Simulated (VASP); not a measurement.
# HfB (Fm-3m) in VASP: a series of runs

The runs below take HfB through single point, relaxation of cell and atoms, with PBEsol.

All numbers are computed with VASP 6.6.1; they aren't measurements. Logs are shortened: lines on timing, memory, paths and dates and some standing lists are left out, and cuts for length are marked.

**1. The cell of the first run**

Symmetry: Fm-3m, No. 225, cubic system. Conventional cell: a = 4.787 Å, b = 4.787 Å, c = 4.787 Å, α = 90.00°, β = 90.00°, γ = 90.00°. Hf (site symmetry m-3m) has 6 B at 2.39 Å within 3.2 Å. Within 3.2 Å of B (site symmetry m-3m) lie 6 Hf at 2.39 Å.

**2. Single point, PBEsol**

INCAR reads:

```
PREC = Accurate
ENCUT = 500
EDIFF = 1E-6
ISMEAR = 0
SIGMA = 0.1
LREAL = F
LASPH = T
NELM = 120
ALGO = Normal
ISIF = 2
LWAVE = F
LCHARG = F
GGA = PS
NBANDS = 14
GGA_COMPAT = F
```

KPOINTS reads:

```
regular mesh
0
Gamma
  16 16 16
```

POSCAR reads:

```
HfB
1.0
    0.0000000000      2.3936993068      2.3936993068
    2.3936993068      0.0000000000      2.3936993068
    2.3936993068      2.3936993068      0.0000000000
Hf B
1 1
Direct
    0.5000000000      0.5000000000      0.5000000000
    0.0000000000      0.0000000000      0.0000000000
```

Potentials or basis: VASP PAW PBE potentials, release 64 (Hf_pv, B).

Launch:

```console
$ cat potpaw_PBE.64/Hf_pv/POTCAR potpaw_PBE.64/B/POTCAR > POTCAR
$ mpirun -np 1 vasp_std > vasp.out
```

OUTCAR:

```text
PREC = Accurate
   ENCUT = 500
   EDIFF = 1E-6
   ISMEAR = 0
   LREAL = F
   LASPH = T
   NELM = 120
   ISIF = 2
   GGA = PS

 ion  position               nearest neighbor table
   1  0.500  0.500  0.500-   2 2.39   2 2.39   2 2.39   2 2.39   2 2.39   2 2.39
   2  0.000  0.000  0.000-   1 2.39   1 2.39   1 2.39   1 2.39   1 2.39   1 2.39

  LATTYP: Found a face centered cubic cell.
 ALAT       =     4.7873986136

  Lattice vectors:

 A1 = (   0.0000000000,   2.3936993068,   2.3936993068)
 A2 = (   2.3936993068,   0.0000000000,   2.3936993068)
 A3 = (   2.3936993068,   2.3936993068,   0.0000000000)

Analysis of symmetry for initial positions (statically):
=====================================================================
 Subroutine PRICEL returns:
 Original cell was already a primitive cell.

 Routine SETGRP: Setting up the symmetry group for a
 face centered cubic supercell.

 Subroutine GETGRP returns: Found 48 space group operations
 (whereof 48 operations were pure point group operations)
 out of a pool of 48 trial point group operations.

The static configuration has the point symmetry O_h .

Analysis of symmetry for dynamics (positions and initial velocities):
=====================================================================
 Subroutine PRICEL returns:
 Original cell was already a primitive cell.

 Routine SETGRP: Setting up the symmetry group for a
 face centered cubic supercell.

 Subroutine GETGRP returns: Found 48 space group operations
 (whereof 48 operations were pure point group operations)
 out of a pool of 48 trial point group operations.

The dynamic configuration has the point symmetry O_h .

 Subroutine INISYM returns: Found 48 space group operations
 (whereof 48 operations are pure point group operations),
 and found     1 'primitive' translations

----------------------------------------------------------------------------------------

                                     Primitive cell

  volume of cell :      27.4308

  direct lattice vectors                    reciprocal lattice vectors
     0.000000000  2.393699307  2.393699307    -0.208881708  0.208881708  0.208881708
     2.393699307  0.000000000  2.393699307     0.208881708 -0.208881708  0.208881708
     2.393699307  2.393699307  0.000000000     0.208881708  0.208881708 -0.208881708

  length of vectors
     3.385202024  3.385202024  3.385202024     0.361793731  0.361793731  0.361793731

  position of ions in fractional coordinates (direct lattice)
     0.500000000  0.500000000  0.500000000
     0.000000000  0.000000000  0.000000000

  ion indices of the primitive-cell ions
   primitive index   ion index
                 1           1
                 2           2

----------------------------------------------------------------------------------------

 KPOINTS: regular mesh

Automatic generation of k-mesh.
 Grid dimensions read from file:
 generate k-points for:   16   16   16

 Generating k-lattice:

  Cartesian coordinates                     Fractional coordinates (reciprocal lattice)
    -0.013055107  0.013055107  0.013055107     0.062500000  0.000000000  0.000000000
     0.013055107 -0.013055107  0.013055107     0.000000000  0.062500000  0.000000000
     0.013055107  0.013055107 -0.013055107     0.000000000  0.000000000  0.062500000

  Length of vectors
     0.022612108  0.022612108  0.022612108

  Shift w.r.t. Gamma in fractional coordinates (k-lattice)
     0.000000000  0.000000000  0.000000000

 Subroutine IBZKPT returns following result:
 ===========================================

 Found    145 irreducible k-points:

 Following reciprocal coordinates:
            Coordinates               Weight
  0.000000  0.000000  0.000000      1.000000
  0.062500  0.000000  0.000000      8.000000
  0.125000  0.000000  0.000000      8.000000
  0.187500  0.000000  0.000000      8.000000
  0.250000  0.000000  0.000000      8.000000
  0.312500  0.000000  0.000000      8.000000
[... 16 lines left out ...]
 -0.125000  0.062500  0.000000     24.000000
 -0.062500  0.062500  0.000000     12.000000
 [... further k-points ...]
   k-points           NKPTS =    145   k-points in BZ     NKDIM =    145   number of bands    NBANDS=     14
   number of dos      NEDOS =    301   number of ions     NIONS =      2
   total plane-waves  NPLWV =  21952
   dimension x,y,z NGX =    28 NGY =   28 NGZ =   28
   dimension x,y,z NGXF=    56 NGYF=   56 NGZF=   56
   ions per type =               1   1
   NGX,Y,Z   is equivalent  to a cutoff of  13.75, 13.75, 13.75 a.u.
   NGXF,Y,Z  is equivalent  to a cutoff of  27.50, 27.50, 27.50 a.u.
 SYSTEM =  unknown system
   PREC   = accura    normal or accurate (medium, high low for compatibility)
   ISTART =      0    job   : 0-new  1-cont  2-samecut
   ICHARG =      2    charge: 1-file 2-atom 10-const
   ISPIN  =      1    spin polarized calculation?
   LNONCOLLINEAR =      F non collinear calculations
   LSORBIT =      F    spin-orbit coupling
   LASPH  =      T    aspherical Exc in radial PAW
   ENCUT  =  500.0 eV  36.75 Ry    6.06 a.u.   6.17  6.17  6.17*2*pi/ulx,y,z
   NELM   =    120;   NELMIN=  2; NELMDL= -5     # of ELM steps
   EDIFF  = 0.1E-05   stopping-criterion for ELM
   LREAL  =      F    real-space projection
   EDIFFG = 0.1E-04   stopping-criterion for IOM
   NSW    =      0    number of steps for IOM
   IBRION =     -1    ionic relax: 0-MD 1-quasi-New 2-CG
   NFREE  =      0    steps in history (QN), initial steepest desc. (CG)
   ISIF   =      2    stress and relaxation
   ISYM   =      2    0-nonsym 1-usesym 2-fastsym
   POTIM  = 0.5000    time-step for ionic-motion
   TEBEG  =    0.0;   TEEND  =   0.0 temperature during run
   PSTRESS=    0.0 pullay stress
   NELECT =      13.0000    total number of electrons
   NUPDOWN=      -1.0000    fix difference up-down
   EMIN   =  10.00;   EMAX   =-10.00  energy-range for DOS
   EFERMI =   0.00;   METHOD = LEGACY
   ISMEAR =     0;   SIGMA  =   0.10  broadening in eV -4-tet -1-fermi 0-gaus
   EFERMI_NEDOS =   21; number of points for ismear=-14 and -15
   IALGO  =     38    algorithm
   IMIX   =      4    mixing-type and parameters
     AMIX     =   0.40;   BMIX     =  1.00
     AMIX_MAG =   1.60;   BMIX_MAG =  1.00
  volume/ion in A,a.u.               =      13.72        92.56
  Fermi-wavevector in a.u.,A,eV,Ry     =   1.276369  2.411988 22.165505  1.629119
  Thomas-Fermi vector in A             =   2.409029
   LORBIT       =      0    0 simple, 1 ext, 2 COOP (PROOUT), +10 PAW based schemes
   GGA     = PS    functional components
   LHFCALC =     F    Hartree Fock is set to
   AEXX    =    0.0000 exact exchange contribution
   IVDW    =     0    specifies the selected vdW correction
   LEPSILON=     F    determine dielectric tensor
   LRPA    =     F    only Hartree local field effects (RPA)
 non-spin polarized calculation
 Gauss-broadening in eV      SIGMA  =   0.10
  energy-cutoff  :      500.00
  volume of cell :       27.43
 maximum number of plane-waves:       725
 NGX is ok and might be reduce to    28

 number of electron      12.9999999 magnetization

 Free energy of the ion-electron system (eV)
  ---------------------------------------------------
  ext. energy  EPLUGINS =         0.00000000
  ---------------------------------------------------
  free energy    TOTEN  =       -18.41115889 eV

  energy without entropy =      -18.40690908  energy(sigma->0) =      -18.40903398

 E-fermi :   4.3342     XC(G=0): -11.9037

 val. band max:        4.2966908703   @ k =   0.3125   0.2500   0.0625
 cond. band min:       4.3356947888   @ k =   0.5000   0.2500   0.0000
 fundamental gap:      0.0390039185
 Fermi energy:         4.3341930697

 k-point     1 :       0.0000    0.0000    0.0000
  band No.  band energies     occupation
      1     -24.4772      2.00000
      2     -24.4772      2.00000
      3     -24.4772      2.00000
      4      -4.8776      2.00000
      5       6.3739      0.00000
      6       6.3739      0.00000
      7       6.3739      0.00000
      8       8.0258      0.00000
      9       8.0258      0.00000
     10       8.0258      0.00000
     11       8.1311      0.00000
     12       8.1311      0.00000
     13      15.5746      0.00000
     14      15.7825      0.00000

 k-point     2 :       0.0625    0.0000    0.0000
  band No.  band energies     occupation
      1     -24.4970      2.00000
      2     -24.4793      2.00000
      3     -24.4793      2.00000
      4      -4.7779      2.00000
      5       5.9950      0.00000
      6       6.3074      0.00000
      7       6.3074      0.00000
      8       7.1980      0.00000
      9       7.1980      0.00000
     10       8.2195      0.00000
     11       9.2271      0.00000
     12       9.2271      0.00000
     13      15.8310      0.00000
     14      15.9233      0.00000

 k-point     3 :       0.1250    0.0000    0.0000
  band No.  band energies     occupation
      1     -24.5531      2.00000
      2     -24.4853      2.00000
      3     -24.4853      2.00000
      4      -4.4852      2.00000
      5       5.1953      0.00000
      6       5.7593      0.00000
      7       5.7593      0.00000
      8       7.0735      0.00000
      9       7.0735      0.00000
     10       8.5204      0.00000
     11      10.4955      0.00000
     12      10.4955      0.00000
     13      16.2861      0.00000
     14      16.5440      0.00000
[... 324 lines left out ...]
 k-point    23 :      -0.1250    0.0625    0.0000
  band No.  band energies     occupation
      1     -24.5857      2.00000
      2     -24.5044      2.00000
      3     -24.4833      2.00000
      4      -4.2647      2.00000
      5       4.8487      0.00000
      6       5.2588      0.00000
      7       5.3392      0.00000
      8       6.8148      0.00000
      9       7.7329      0.00000
     10       8.8711      0.00000
     11      10.3505      0.00000
     12      11.7000      0.00000
     13      16.5387      0.00000
     14      17.0424      0.00000

 k-point    24 :      -0.0625    0.0625    0.0000
  band No.  band energies     occupation
      1     -24.5244      2.00000
      2     -24.4909      2.00000
      3     -24.4790      2.00000
      4      -4.6142      2.00000
      5       5.6869      0.00000
      6       5.7547      0.00000
      7       6.1764      0.00000
      8       6.5241      0.00000
      9       7.5385      0.00000
     10       8.5775      0.00000
     11       9.3921      0.00000
     12      10.3992      0.00000
     13      16.1464      0.00000
     14      16.2383      0.00000

 [... further k-points ...]
[... 5 lines left out ...]
  --------------------------------------------------------------------------------------
  -------------------------------------------------------------------------------------
  Total        0.0586254      0.0586254      0.0586254      0.0000000      0.0000000      0.0000000
  in kB        3.4241871      3.4241871      3.4241871      0.0000000      0.0000000      0.0000000
  external PRESSURE =       3.4241871 kB  Pullay stress =       0.0000000 kB

 VOLUME and BASIS-vectors are now :
 -----------------------------------------------------------------------------
  energy-cutoff  :      500.00
  volume of cell :       27.43
      direct lattice vectors                 reciprocal lattice vectors
     0.000000000  2.393699307  2.393699307    -0.208881708  0.208881708  0.208881708
     2.393699307  0.000000000  2.393699307     0.208881708 -0.208881708  0.208881708
     2.393699307  2.393699307  0.000000000     0.208881708  0.208881708 -0.208881708

 POSITION                                       TOTAL-FORCE (eV/Angst)
 -----------------------------------------------------------------------------------
      2.39370      2.39370      2.39370         0.000000     -0.000000     -0.000000
      0.00000      0.00000      0.00000        -0.000000      0.000000      0.000000
 -----------------------------------------------------------------------------------
    total drift:                                0.000000      0.000000      0.000000

  FREE ENERGIE OF THE ION-ELECTRON SYSTEM (eV)
  ---------------------------------------------------
  free  energy   TOTEN  =       -18.4111588903 eV

  energy  without entropy=      -18.4069090774  energy(sigma->0) =      -18.40903398
```

Run time: 60 s. Hardware: 1 thread of Intel Xeon (Emerald Rapids), shared host; peak memory 0.2 GiB.

What came out:

```yaml
Free_energy: -18.4112 eV
Pressure: 0.3 GPa
Band_gap_on_the_k_mesh: zero (an odd number of electrons rules out a gap without spin polarisation)
```

Levels at points of the mesh, in eV from the Fermi level:
```
           k point  band 4  band 5  band 6  band 7  band 8  band 9  band 10  band 11
(0.00, 0.00, 0.00)   -9.21    2.04    2.04    2.04    3.69    3.69     3.69     3.80
(0.50, 0.00, 0.00)   -4.72   -4.35   -1.19   -1.19    5.81    5.81     6.68     7.87
(0.50, 0.50, 0.00)   -6.41   -1.18   -0.88    2.05    2.05    5.55     6.98     6.98
```

Caveat: the PAW data sets were made with another functional, which shifts forces and pressure a little; spin-orbit coupling is left out, which moves the levels of the heavy elements; an odd number of electrons without spin polarisation forces a metal; a magnetic or distorted state may lie lower.

**3. Relaxation of cell and atoms, PBEsol**

This run uses another cell than the first one, of 12.33 Å³/atom.

INCAR reads:

```
SYSTEM = HfB
PREC = Accurate
ENCUT = 500
EDIFF = 1E-7
ISMEAR = 0
SIGMA = 0.1
LREAL = .FALSE.
LASPH = .TRUE.
NELM = 120
ALGO = Normal
ISIF = 3
LWAVE = .FALSE.
LCHARG = .FALSE.
GGA = PS
IBRION = 2
NSW = 100
EDIFFG = -0.05
GGA_COMPAT = .FALSE.
NELMIN = 4
```

KPOINTS reads:

```
regular mesh
0
G
  8 8 8
  0 0 0
```

POSCAR reads:

```
HfB
1.0
    0.0000000000      2.3100000000      2.3100000000
    2.3100000000      0.0000000000      2.3100000000
    2.3100000000      2.3100000000      0.0000000000
Hf B
1 1
Direct
    0.5000000000      0.5000000000      0.5000000000
    0.0000000000      0.0000000000      0.0000000000
```

Potentials or basis: VASP PAW PBE potentials, release 64 (Hf_pv, B).

Launch:

```console
$ cat potpaw_PBE.64/Hf_pv/POTCAR potpaw_PBE.64/B/POTCAR > POTCAR
$ mpirun -np 1 vasp_std > vasp.out
```

OUTCAR:

```text
SYSTEM = HfB
   PREC = Accurate
   ENCUT = 500
   EDIFF = 1E-7
   ISMEAR = 0
   LREAL = .FALSE.
   LASPH = .TRUE.
   NELM = 120
   ISIF = 3
   GGA = PS
   IBRION = 2
   NSW = 100
   EDIFFG = -0.05
   NELMIN = 4

 ion  position               nearest neighbor table
   1  0.500  0.500  0.500-   2 2.31   2 2.31   2 2.31   2 2.31   2 2.31   2 2.31
   2  0.000  0.000  0.000-   1 2.31   1 2.31   1 2.31   1 2.31   1 2.31   1 2.31

  LATTYP: Found a face centered cubic cell.
 ALAT       =     4.6200000000

  Lattice vectors:

 A1 = (   0.0000000000,   2.3100000000,   2.3100000000)
 A2 = (   2.3100000000,   0.0000000000,   2.3100000000)
 A3 = (   2.3100000000,   2.3100000000,   0.0000000000)

Analysis of symmetry for initial positions (statically):
[... 292 lines left out ...]
 E-fermi :   4.3814     XC(G=0): -11.8896

 val. band max:        4.3432584583   @ k =   0.2500   0.0000   0.0000
 cond. band min:       4.4299670553   @ k =   0.2500   0.1250   0.0000
 fundamental gap:      0.0867085970
 Fermi energy:         4.3814383881

 k-point     1 :       0.0000    0.0000    0.0000
  band No.  band energies     occupation
      1     -24.5088      2.00000
      2     -24.5088      2.00000
      3     -24.5088      2.00000
      4      -4.8822      2.00000
      5       6.3533      0.00000
      6       6.3533      0.00000
      7       6.3533      0.00000
      8       8.0078      0.00000
      9       8.0078      0.00000
     10       8.0078      0.00000
[... 287 lines left out ...]
 k-point    24 :      -0.3750    0.2500    0.1250
  band No.  band energies     occupation
      1     -24.9297      2.00000
      2     -24.6945      2.00000
      3     -24.6067      2.00000
      4      -0.6575      2.00000
      5       0.7402      2.00000
      6       3.1108      2.00000
      7       3.6445      2.00000
      8       9.2289      0.00000
      9       9.3362      0.00000
     10      10.8335      0.00000

 [... further k-points ...]
[... 5 lines left out ...]
  --------------------------------------------------------------------------------------
  -------------------------------------------------------------------------------------
  Total       -0.0147436     -0.0147436     -0.0147436      0.0000000      0.0000000      0.0000000
  in kB       -0.8586863     -0.8586863     -0.8586863      0.0000000      0.0000000      0.0000000
  external PRESSURE =      -0.8586863 kB  Pullay stress =       0.0000000 kB
[... 17 lines left out ...]
  FREE ENERGIE OF THE ION-ELECTRON SYSTEM (eV)
  ---------------------------------------------------
  free  energy   TOTEN  =       -18.3989942990 eV

  energy  without entropy=      -18.3907268385  energy(sigma->0) =      -18.39486057

 reached required accuracy - stopping structural energy minimisation
```

OSZICAR:

```text
N       E                     dE             d eps       ncg     rms          rms(c)
DAV:   1     0.128859768356E+02    0.12886E+02   -0.73682E+03   580   0.119E+03
DAV:   2    -0.186969844734E+02   -0.31583E+02   -0.29714E+02   720   0.185E+02
DAV:   3    -0.197037339606E+02   -0.10067E+01   -0.99770E+00   726   0.239E+01
[... 39 lines left out ...]
DAV:   5    -0.183989956132E+02    0.19523E-05   -0.28023E-06   634   0.132E-02    0.576E-02
DAV:   6    -0.183989942933E+02    0.13198E-05   -0.51404E-06   664   0.120E-02    0.130E-02
DAV:   7    -0.183989945403E+02   -0.24699E-06   -0.37782E-07   606   0.450E-03    0.168E-02
DAV:   8    -0.183989942714E+02    0.26891E-06   -0.20244E-06   650   0.803E-03    0.225E-03
DAV:   9    -0.183989942990E+02   -0.27605E-07   -0.59015E-08   302   0.195E-03
   4 F= -.18398994E+02 E0= -.18394861E+02  d E =-.199924E+00
```

Wall time 26 s (1 thread of Intel Xeon 8481C, shared host); peak memory 0.15 GiB.

Results:

```yaml
Free_energy: -18.3990 eV
Relaxed_volume: 13.75 Å³/atom
Relaxed_cell: a = 3.388 Å, b = 3.388 Å, c = 3.388 Å, α = 60.00°, β = 60.00°, γ = 60.00°
Space_group_after_relaxing_to_0.1_Å: Fm-3m (No. 225)
Energy_gained_by_relaxing: 100.0 meV/atom
Ionic_steps: 4
Pressure_after_relaxing: -0.1 GPa
Band_gap_on_the_k_mesh: zero (an odd number of electrons rules out a gap without spin polarisation)
```

The path:
```csv
step,energy change (eV),largest force (eV/Å),pressure (GPa),volume (Å³)
1,0.0000,0.0000,24.64,24.65
2,0.1332,0.0000,-20.67,32.05
3,-0.1997,0.0000,-0.72,27.61
4,-0.1999,0.0000,-0.09,27.51
```

Final structure:
```
CELL_PARAMETERS angstrom
0.00000 2.39598 2.39598
2.39598 0.00000 2.39598
2.39598 2.39598 0.00000
ATOMIC_POSITIONS crystal
Hf 0.50000 0.50000 0.50000
B 0.00000 0.00000 0.00000
```

Caveat: the PAW data sets were made with another functional, which shifts forces and pressure a little; spin-orbit coupling is left out, which moves the levels of the heavy elements; an odd number of electrons without spin polarisation forces a metal; a magnetic or distorted state may lie lower. Zero-point motion and thermal expansion aren't in these numbers.

The gap in the log of VASP goes by the Fermi energy; the results here count the filled bands.